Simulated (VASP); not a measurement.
Wanted: the native input for a VASP 6.6.1 run.

| Quantity | Value |
| --- | --- |
| Task | single point |
| Functional | PBE |
| Potentials or basis | VASP PAW PBE potentials, release 64 (Cs_sv, Hg) |
| Cutoff | 500 eV |
| k mesh | 3 × 3 × 2 |
| Occupations | gaussian, width 0.2 eV |
| Spin | no spin polarisation |
| Dipole correction | no |
| Further INCAR settings | ALGO = Normal; EDIFF = 1e-06; NBANDS = 59 |

The structure of Cs4Hg lies in POSCAR:

```
Cs4Hg
1.0
    4.6645111517     -8.4113724059      0.0000000000
    4.6645111517      8.4113724059      0.0000000000
    0.0000000000      0.0000000000      9.2256845563
Cs Hg
8 2
Direct
    0.4471069039      0.2047899916      0.8177890341
    0.5528930961      0.7952100084      0.8177890341
    0.2047899916      0.4471069039      0.1822109659
    0.7952100084      0.5528930961      0.1822109659
    0.0528930961      0.2952100084      0.6822109659
    0.9471069039      0.7047899916      0.6822109659
    0.2952100084      0.0528930961      0.3177890341
    0.7047899916      0.9471069039      0.3177890341
    0.0000000000      0.0000000000      0.0000000000
    0.5000000000      0.5000000000      0.5000000000
```

The cell was generated, and may not be a known phase.

The input as run:

INCAR

```
SYSTEM = Cs4Hg
PREC = Accurate ; ENCUT = 500
EDIFF = 1E-6 ; ISMEAR = 0
SIGMA = 0.2 ; LREAL = .FALSE.
LASPH = .TRUE. ; NELM = 120
ALGO = Normal ; ISIF = 2
LWAVE = .FALSE. ; LCHARG = .FALSE.
GGA = PE ; NBANDS = 59
GGA_COMPAT = .FALSE.
```

KPOINTS

```
Automatic mesh
0
G
  3 3 2
  0 0 0
```

Potentials or basis: VASP PAW PBE potentials, release 64 (Cs_sv, Hg).

Run with:

```console
$ cat potpaw_PBE.64/Cs_sv/POTCAR potpaw_PBE.64/Hg/POTCAR > POTCAR
$ mpirun -np 1 vasp_std > vasp.out
```

Results of the run:

```
Pressure               : 0.7 GPa
Largest force          : 0.032 eV/Å
Band gap on the k mesh : zero (bands 48 and 49 overlap by 0.04 eV)
```

Caveat: spin-orbit coupling is left out, which moves the levels of the heavy elements.

It took 8.3 min on 1 thread of Intel Xeon 8259CL, on a shared host, peak memory 0.83 GiB.
